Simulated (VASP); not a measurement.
# Ga4SiN4 in VASP: single point with PBE

Aim: the single point of Ga4SiN4 with PBE.

Program: VASP 6.6.1. These are calculated values, not measurements. Logs are shortened: lines on timing, memory, paths and dates and some standing lists are left out, and cuts for length are marked.

### 1 The cell of the first run

The cell holds a slab with vacuum, 9 atoms: a = 3.219 Å, b = 5.243 Å, c = 19.191 Å, α = 90.00°, β = 90.00°, γ = 90.00°.

### 2 Single point, PBE, collinear spin

The input, INCAR:

```
SYSTEM = Ga4SiN4
ALGO = Normal
DIPOL = 0.5 0.5 0.329
EDIFF = 1E-6
ENCUT = 520
GGA = PE
IDIPOL = 3
ISIF = 2
ISMEAR = 0
ISPIN = 2
LASPH = .TRUE.
LCHARG = .TRUE.
LDIPOL = .TRUE.
LELF = .TRUE.
LORBIT = 11
LREAL = .FALSE.
LVACPOTAV = .TRUE.
LVHAR = .TRUE.
LWAVE = .FALSE.
MAGMOM = 0 0 0 0 0 0 0 0 2
NBANDS = 52
NELM = 150
PREC = Accurate
SIGMA = 0.05
```

The input, KPOINTS:

```
k-points
0
G
  8 5 1
  0 0 0
```

The input, POSCAR:

```
Ga4SiN4
1.0
    3.2186527183      0.0000000000      0.0000000000
    0.0000000000      5.2434880756      0.0000000000
    0.0000000000      0.0000000000     19.1910778357
Ga N Si
4 4 1
Direct
    0.0000000000      0.0008659247      0.2084301900
    0.5000000000      0.5008659247      0.2568456576
    0.5000000000      0.9918618151      0.3610150165
    0.0000000000      0.4623164221      0.3897090822
    0.0000000000      0.6241340753      0.2084301900
    0.5000000000      0.1241340753      0.2568456576
    0.5000000000      0.6214454689      0.3602829978
    0.0000000000      0.1155219640      0.4007632037
    0.0000000000      0.6155219640      0.5201648688
```

Potentials or basis: VASP PAW PBE potentials, release 64 (Ga_d, N, Si).

The run is started by

```sh
> cat potpaw_PBE.64/Ga_d/POTCAR potpaw_PBE.64/N/POTCAR potpaw_PBE.64/Si/POTCAR > POTCAR
> mpirun -np 1 vasp_std > vasp.out
```

OUTCAR:

```text
SYSTEM = Ga4SiN4
   EDIFF = 1E-6
   ENCUT = 520
   GGA = PE
   ISIF = 2
   ISMEAR = 0
   ISPIN = 2
   LASPH = .TRUE.
   LORBIT = 11
   LREAL = .FALSE.
   NELM = 150
   PREC = Accurate

 ion  position               nearest neighbor table
   1  0.000  0.001  0.208-   6 1.97   6 1.97   5 1.98
   2  0.500  0.501  0.257-   5 1.97   5 1.97   6 1.98   7 2.08
   3  0.500  0.992  0.361-   8 1.90   8 1.90   7 1.94   6 2.12
   4  0.000  0.462  0.390-   8 1.83   7 1.90   7 1.90   9 2.63
   5  0.000  0.624  0.208-   2 1.97   2 1.97   1 1.98
   6  0.500  0.124  0.257-   1 1.97   1 1.97   2 1.98   3 2.12
   7  0.500  0.621  0.360-   4 1.90   4 1.90   3 1.94   2 2.08
   8  0.000  0.116  0.401-   4 1.83   3 1.90   3 1.90
   9  0.000  0.616  0.520-   4 2.63

  LATTYP: Found a simple orthorhombic cell.
 ALAT       =     3.2186527183
 B/A-ratio  =     1.6290940758
 C/A-ratio  =     5.9624568151

  Lattice vectors:

 A1 = (   3.2186527183,   0.0000000000,   0.0000000000)
 A2 = (   0.0000000000,   5.2434880756,   0.0000000000)
 A3 = (   0.0000000000,   0.0000000000,  19.1910778357)

Analysis of symmetry for initial positions (statically):
=====================================================================
 Subroutine PRICEL returns:
 Original cell was already a primitive cell.

 Routine SETGRP: Setting up the symmetry group for a
 simple orthorhombic supercell.

 Subroutine GETGRP returns: Found  2 space group operations
 (whereof  2 operations were pure point group operations)
 out of a pool of  8 trial point group operations.

The static configuration has the point symmetry C_1h.

Analysis of symmetry for dynamics (positions and initial velocities):
=====================================================================
 Subroutine PRICEL returns:
 Original cell was already a primitive cell.

 Routine SETGRP: Setting up the symmetry group for a
 simple orthorhombic supercell.

 Subroutine GETGRP returns: Found  2 space group operations
 (whereof  2 operations were pure point group operations)
 out of a pool of  8 trial point group operations.

The dynamic configuration has the point symmetry C_1h.

Analysis of structural, dynamic, and magnetic symmetry:
=====================================================================
 Subroutine PRICEL returns:
 Original cell was already a primitive cell.

 Routine SETGRP: Setting up the symmetry group for a
 simple orthorhombic supercell.

 Subroutine GETGRP returns: Found  2 space group operations
 (whereof  2 operations were pure point group operations)
 out of a pool of  8 trial point group operations.

The overall configuration has the point symmetry C_1h.

 Subroutine INISYM returns: Found  2 space group operations
 (whereof  2 operations are pure point group operations),
 and found     1 'primitive' translations

----------------------------------------------------------------------------------------

                                     Primitive cell

  volume of cell :     323.8872

  direct lattice vectors                    reciprocal lattice vectors
     3.218652718  0.000000000  0.000000000     0.310689002  0.000000000  0.000000000
     0.000000000  5.243488076  0.000000000     0.000000000  0.190712744  0.000000000
     0.000000000  0.000000000 19.191077836     0.000000000  0.000000000  0.052107548

  length of vectors
     3.218652718  5.243488076 19.191077836     0.310689002  0.190712744  0.052107548

  position of ions in fractional coordinates (direct lattice)
     0.000000000  0.000865925  0.208430190
     0.500000000  0.500865925  0.256845658
     0.500000000  0.991861815  0.361015016
     0.000000000  0.462316422  0.389709082
     0.000000000  0.624134075  0.208430190
     0.500000000  0.124134075  0.256845658
     0.500000000  0.621445469  0.360282998
     0.000000000  0.115521964  0.400763204
     0.000000000  0.615521964  0.520164869

[... 61 lines left out ...]
   NGX,Y,Z   is equivalent  to a cutoff of  12.40, 12.68, 12.47 a.u.
   NGXF,Y,Z  is equivalent  to a cutoff of  24.79, 25.36, 24.95 a.u.
 SYSTEM =  Ga4SiN4
   PREC   = accura    normal or accurate (medium, high low for compatibility)
   ISTART =      0    job   : 0-new  1-cont  2-samecut
   ICHARG =      2    charge: 1-file 2-atom 10-const
   ISPIN  =      2    spin polarized calculation?
   LNONCOLLINEAR =      F non collinear calculations
   LSORBIT =      F    spin-orbit coupling
   LASPH  =      T    aspherical Exc in radial PAW
   ENCUT  =  520.0 eV  38.22 Ry    6.18 a.u.   5.98  9.75 35.68*2*pi/ulx,y,z
   NELM   =    150;   NELMIN=  2; NELMDL= -5     # of ELM steps
   EDIFF  = 0.1E-05   stopping-criterion for ELM
   LREAL  =      F    real-space projection
   EDIFFG = 0.1E-04   stopping-criterion for IOM
   NSW    =      0    number of steps for IOM
   IBRION =     -1    ionic relax: 0-MD 1-quasi-New 2-CG
   NFREE  =      0    steps in history (QN), initial steepest desc. (CG)
   ISIF   =      2    stress and relaxation
   ISYM   =      2    0-nonsym 1-usesym 2-fastsym
   POTIM  = 0.5000    time-step for ionic-motion
   TEBEG  =    0.0;   TEEND  =   0.0 temperature during run
   PSTRESS=    0.0 pullay stress
   NELECT =      76.0000    total number of electrons
   NUPDOWN=      -1.0000    fix difference up-down
   EMIN   =  10.00;   EMAX   =-10.00  energy-range for DOS
   EFERMI =   0.00;   METHOD = LEGACY
   ISMEAR =     0;   SIGMA  =   0.05  broadening in eV -4-tet -1-fermi 0-gaus
   EFERMI_NEDOS =   21; number of points for ismear=-14 and -15
   IALGO  =     38    algorithm
   IMIX   =      4    mixing-type and parameters
     AMIX     =   0.40;   BMIX     =  1.00
     AMIX_MAG =   1.60;   BMIX_MAG =  1.00
  volume/ion in A,a.u.               =      35.99       242.86
  Fermi-wavevector in a.u.,A,eV,Ry     =   1.009752  1.908155 13.872491  1.019599
  Thomas-Fermi vector in A             =   2.142700
   LORBIT       =     11    0 simple, 1 ext, 2 COOP (PROOUT), +10 PAW based schemes
   GGA     = PE    functional components
   LHFCALC =     F    Hartree Fock is set to
   AEXX    =    0.0000 exact exchange contribution
   IVDW    =     0    specifies the selected vdW correction
   LEPSILON=     F    determine dielectric tensor
   LRPA    =     F    only Hartree local field effects (RPA)
 spin polarized calculation
 Gauss-broadening in eV      SIGMA  =   0.05
  energy-cutoff  :      520.00
  volume of cell :      323.89
 maximum number of plane-waves:      8776
 NGX is ok and might be reduce to    24

 dipolmoment           0.000000      0.000000      0.204633 electrons x Angstroem

 number of electron      75.9999999 magnetization       1.2143389

 dipolmoment           0.000000      0.000000     -0.011414 electrons x Angstroem

 Free energy of the ion-electron system (eV)
  ---------------------------------------------------
  ext. energy  EPLUGINS =         0.00000000
  ---------------------------------------------------
  free energy    TOTEN  =       -47.61346859 eV

  energy without entropy =      -47.61048261  energy(sigma->0) =      -47.61197560

 E-fermi :  -1.0366     XC(G=0):  -4.9508

 val. band max:       -1.0396331875   @ k =   0.0000   0.0000   0.0000
 cond. band min:      -1.0257606708   @ k =   0.1250   0.2000   0.0000
 fundamental gap:      0.0138725167
 Fermi energy:        -1.0366375990

 spin component 1

 k-point     1 :       0.0000    0.0000    0.0000
  band No.  band energies     occupation
      1     -17.3746      1.00000
      2     -16.7275      1.00000
      3     -16.6055      1.00000
      4     -15.9565      1.00000
      5     -15.4884      1.00000
      6     -15.3991      1.00000
[... 784 lines left out ...]
     49       5.6674      0.00000
     50       6.1618      0.00000
 Fermi energy:        -1.0366375990

 spin component 2

 k-point     1 :       0.0000    0.0000    0.0000
  band No.  band energies     occupation
      1     -17.2886      1.00000
      2     -16.7112      1.00000
      3     -16.5543      1.00000
      4     -15.9347      1.00000
      5     -15.4865      1.00000
      6     -15.3959      1.00000
[... 784 lines left out ...]
     49       5.7312      0.00000
     50       6.2527      0.00000
 [bands above 50 left out]

------------------------ aborting loop because EDIFF is reached ----------------------------------------

  FORCE on cell =-STRESS in cart. coord.  units (eV):
  Direction    XX          YY          ZZ          XY          YZ          ZX
  --------------------------------------------------------------------------------------
  -------------------------------------------------------------------------------------
  Total       -1.1714132     -0.6269438     -2.0469815      0.0000000      1.3687178      0.0000000
  in kB       -5.7946460     -3.1013117    -10.1258322      0.0000000      6.7706558      0.0000000
  external PRESSURE =      -6.3405966 kB  Pullay stress =       0.0000000 kB

 VOLUME and BASIS-vectors are now :
 -----------------------------------------------------------------------------
  energy-cutoff  :      520.00
  volume of cell :      323.89
      direct lattice vectors                 reciprocal lattice vectors
     3.218652718  0.000000000  0.000000000     0.310689002  0.000000000  0.000000000
     0.000000000  5.243488076  0.000000000     0.000000000  0.190712744  0.000000000
     0.000000000  0.000000000 19.191077836     0.000000000  0.000000000  0.052107548

 POSITION                                       TOTAL-FORCE (eV/Angst)
 -----------------------------------------------------------------------------------
      0.00000      0.00454      4.00000         0.000000     -1.669987      1.819360
      1.60933      2.62628      4.92915         0.000000      0.975129     -1.508931
      1.60933      5.20082      6.92827         0.000000     -0.338001     -0.114765
      0.00000      2.42415      7.47894         0.000000      0.801709      1.129559
      0.00000      3.27264      4.00000         0.000000      0.565522      0.626674
      1.60933      0.65090      4.92915         0.000000      0.242076     -0.798656
      1.60933      3.25854      6.91422         0.000000     -0.085984     -1.055551
      0.00000      0.60574      7.69108         0.000000     -0.707466     -0.096121
      0.00000      3.22748      9.98252         0.000000      0.217003     -0.001570
 -----------------------------------------------------------------------------------
    total drift:                                0.000000      0.002339      0.001023

  FREE ENERGIE OF THE ION-ELECTRON SYSTEM (eV)
  ---------------------------------------------------
  free  energy   TOTEN  =       -47.6134685908 eV

  energy  without entropy=      -47.6104826146  energy(sigma->0) =      -47.61197560

 vacuum level on the upper side and lower side of the slab         3.596         3.718

 total charge

# of ion       s       p       d       tot
------------------------------------------
    1        0.844   0.710  10.086  11.639
    2        0.792   0.824  10.140  11.756
    3        0.792   0.872  10.171  11.835
    4        0.836   0.942  10.171  11.948
    5        1.249   2.370   0.000   3.619
    6        1.248   2.429   0.000   3.677
    7        1.240   2.491   0.000   3.731
    8        1.244   2.464   0.000   3.708
    9        0.925   0.569   0.000   1.494
--------------------------------------------------
tot          9.170  13.671  40.567  63.408

 magnetization (x)

# of ion       s       p       d       tot
------------------------------------------
    1        0.001   0.005   0.000   0.007
    2       -0.001   0.003   0.005   0.008
    3        0.002   0.005   0.003   0.009
    4       -0.000   0.043   0.020   0.063
    5        0.001   0.033   0.000   0.034
    6        0.001   0.003   0.000   0.004
    7        0.005   0.077   0.000   0.082
    8        0.007   0.048   0.000   0.055
    9        0.007   0.269   0.000   0.275
--------------------------------------------------
tot          0.021   0.487   0.029   0.537
```

Wall time 12 min (1 thread of AMD EPYC 9R45 (Zen 5), shared host); peak memory 0.66 GiB.

Results:

```yaml
Free_energy: -47.6135 eV
Largest_force: 2.470 eV/Å
Net_moment: 1.21 μB per cell
Site_moments: Ga +0.01, +0.06 (each value once); N +0.03, +0.00, +0.08, +0.06; Si +0.28 μB
Valence_electrons_inside_the_program's_atomic_spheres: Ga 11.64, 11.76, 11.84, 11.95; N 3.62, 3.68, 3.73, 3.71; Si 1.49
```

Forces on the atoms (eV/Å):
```
Ga   0.000 -1.670  1.819
Ga   0.000  0.975 -1.509
Ga   0.000 -0.338 -0.115
Ga   0.000  0.802  1.130
N    0.000  0.566  0.627
N    0.000  0.242 -0.799
N    0.000 -0.086 -1.056
N    0.000 -0.707 -0.096
Si   0.000  0.217 -0.002
```

Levels at points of the mesh, in eV from the Fermi level:
Spin up:
```tsv
k point	band 36	band 37	band 38	band 39	band 40	band 41	band 42	band 43
(0.00, 0.00, 0.00)	-1.12	-0.39	-0.37	0.00	0.89	3.04	3.94	4.18
(0.50, 0.00, 0.00)	-1.59	-1.53	-0.82	-0.01	1.35	1.75	4.72	4.78
```
Spin down:
| k point | band 33 | band 34 | band 35 | band 36 | band 37 | band 38 | band 39 | band 40 | band 41 | band 42 |
| --- | --- | --- | --- | --- | --- | --- | --- | --- | --- | --- |
| (0.00, 0.00, 0.00) | -1.51 | -1.21 | -1.15 | -0.82 | -0.33 | -0.02 | 0.64 | 1.10 | 3.21 | 4.10 |
| (0.50, 0.00, 0.00) | -3.18 | -2.89 | -1.93 | -1.37 | -1.30 | -0.74 | 0.96 | 1.82 | 2.12 | 4.84 |

Caveat: a moment this small can come from the mesh or the smearing.
